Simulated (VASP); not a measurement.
Runs of VASP 6.6.1 on F. The structure is that of space group Fm-3m (No. 225), or close to it. The cells are those of the table. 

```csv
task,cell,gap on the mesh (eV),pressure (GPa)
single point,"a = 2.461 Å, angles 60.0°, 1 atom",none,-2.4
electric field gradients,"a = 2.429 Å, angles 60.0°, 1 atom",none,(a)
electric field gradients,"a = 2.445 Å, angles 60.0°, 1 atom",none,-1.6
single point,"a = 2.396 Å, angles 60.0°, 1 atom",none,1.7
single point,"a = 2.445 Å, angles 60.0°, 1 atom",none,-1.6
```

Alike in all rows: level PBE; potentials or basis VASP PAW PBE potentials, release 64 (F); no spin polarisation; k mesh 16 × 16 × 16; cutoff (eV) 520; smearing fermi-dirac 0.05 eV.

Q: Estimate the missing entries.

A: (a) -0.6.

Caveats: an odd number of electrons without spin polarisation forces a metal; a magnetic or distorted state may lie lower.

A gap of «none» marks levels without a gap at the run's occupations.

Time and hardware: 5 timed runs behind this took 14 to 20 s of wall time each (median 17 s), on one MPI rank of Intel Xeon 6975P-C. Launch command: `mpirun -np 1 vasp_std > vasp.out`. The hosts were shared with other jobs.
